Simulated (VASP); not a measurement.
A run of VASP 6.6.1 is set up as follows.

POSCAR

```
Mg9Zn7Si16P32
1.0
   11.0692160000     -0.0000620000     -0.0000140000
   -0.0000620000     11.0697170000     -0.0000140000
   -0.0000130000     -0.0000130000     10.3660520000
Mg Zn Si P
9 7 16 32
Direct
    0.0000450000      0.9998820000      0.0000060000
    0.0004830000      0.4980380000      0.0013250000
    0.5007070000      0.0026370000      0.9993620000
    0.9988700000      0.2489800000      0.2513410000
    0.5024810000      0.7493420000      0.2505590000
    0.7511170000      0.9996390000      0.7474480000
    0.7485100000      0.4992190000      0.7496690000
    0.2489140000      0.2485900000      0.4990960000
    0.7496570000      0.2507530000      0.4988560000
    0.4977670000      0.4998260000      0.0002180000
    0.9998300000      0.7500140000      0.2508630000
    0.5004910000      0.2516660000      0.2520380000
    0.2511250000      0.9988220000      0.7506230000
    0.2507550000      0.5013910000      0.7498620000
    0.2491500000      0.7520910000      0.5007100000
    0.7513980000      0.7494250000      0.5020020000
    0.0037310000      0.9913140000      0.5004170000
    0.0040080000      0.5081100000      0.4986020000
    0.4984170000      0.9978060000      0.5011980000
    0.4967450000      0.5053840000      0.5000040000
    0.2520670000      0.9976970000      0.2477870000
    0.2523350000      0.5043190000      0.2496150000
    0.7507310000      0.9972740000      0.2541190000
    0.7471210000      0.5040920000      0.2509040000
    0.2559610000      0.2532430000      0.9999200000
    0.2514750000      0.7474070000      0.9979350000
    0.7447590000      0.2533370000      0.0032580000
    0.7504220000      0.7476410000      0.9977440000
    0.0060720000      0.2508420000      0.7498090000
    0.0072280000      0.7496800000      0.7483580000
    0.4938940000      0.2533080000      0.7497560000
    0.4952630000      0.7486390000      0.7484210000
    0.1470600000      0.1279990000      0.1253830000
    0.1392050000      0.6298680000      0.1284740000
    0.6400420000      0.1283480000      0.1341890000
    0.6381520000      0.6197690000      0.1167860000
    0.1110870000      0.1149770000      0.6301070000
    0.1208040000      0.6260690000      0.6250990000
    0.6018900000      0.1267750000      0.6259760000
    0.6096080000      0.6315370000      0.6193510000
    0.3685160000      0.3772960000      0.1272330000
    0.3583340000      0.8731070000      0.1220900000
    0.8533930000      0.3759810000      0.1286270000
    0.8583560000      0.8687660000      0.1289900000
    0.3804410000      0.1079350000      0.3687220000
    0.3690720000      0.6153070000      0.3801730000
    0.8783230000      0.1015310000      0.3785930000
    0.8732850000      0.6188630000      0.3755030000
    0.1245030000      0.3976930000      0.3721210000
    0.1275680000      0.8818140000      0.3724540000
    0.6181120000      0.3937640000      0.3726880000
    0.6305570000      0.8876180000      0.3844240000
    0.1331280000      0.3622840000      0.8710550000
    0.1325340000      0.8610440000      0.8705780000
    0.6154340000      0.3606950000      0.8799840000
    0.6230560000      0.8547180000      0.8735980000
    0.3871650000      0.3831790000      0.6280140000
    0.3807460000      0.8751380000      0.6252100000
    0.9003300000      0.3772120000      0.6228500000
    0.8920690000      0.8659320000      0.6214610000
    0.3694960000      0.1390650000      0.8690990000
    0.3746690000      0.6306870000      0.8747780000
    0.8738890000      0.1500420000      0.8762160000
    0.8794850000      0.6442830000      0.8732770000
```

File INCAR.step1:

```
PREC = Accurate ; ENCUT = 520
EDIFF = 1E-5 ; ISMEAR = -1
SIGMA = 0.05 ; LREAL = Auto
LASPH = True ; NELM = 100
ALGO = Normal ; ISIF = 2
LWAVE = True ; LCHARG = False
GGA = PE ; NBANDS = 201
LUSENCCL = False
```

The input INCAR.step2:

```
PREC = Accurate ; ENCUT = 520
EDIFF = 1E-7 ; ISMEAR = -1
SIGMA = 0.05 ; LREAL = Auto
LASPH = True ; NELM = 100
ALGO = Normal ; ISIF = 2
LWAVE = False ; LCHARG = False
GGA = PE ; LHFCALC = True
HFSCREEN = 0.2079 ; PRECFOCK = Fast
ISTART = 1 ; NBANDS = 201
LUSENCCL = False
```

File KPOINTS:

```
Automatic mesh
0
Gamma
  1 1 1
```

Potentials or basis: VASP PAW PBE potentials, release 64 (Mg, Zn, Si, P).

The run is started by

```sh
$ cat potpaw_PBE.64/Mg/POTCAR potpaw_PBE.64/Zn/POTCAR potpaw_PBE.64/Si/POTCAR potpaw_PBE.64/P/POTCAR > POTCAR
$ cp INCAR.step1 INCAR
$ mpirun -np 1 vasp_gam > vasp.out
$ cp INCAR.step2 INCAR
$ mpirun -np 1 vasp_gam > vasp.out
```

Question: Predict the pressure.

Answer: 0.8 GPa.

Question: Estimate the largest force.

Answer: 0.504 eV/Å.

Question: What does it give for the band gap on the k mesh?

Answer: 1.99 eV.

Stress tensor (GPa, compression positive):
```
 0.92 -0.01 -0.01
-0.01  0.91  0.03
-0.01  0.03  0.65
```

Caveat: the k points lie up to 0.61 Å⁻¹ apart; the PAW data sets were made with another functional, which shifts forces and pressure a little. A k mesh can miss the band edges.

The HSE06 single point behind this (64 atoms in its input) took 9.3 min of wall time on one NVIDIA H100 GPU, with one MPI rank of Intel Xeon Platinum 8481C (Sapphire Rapids). The host and GPU were shared with other jobs, which can slow a run.
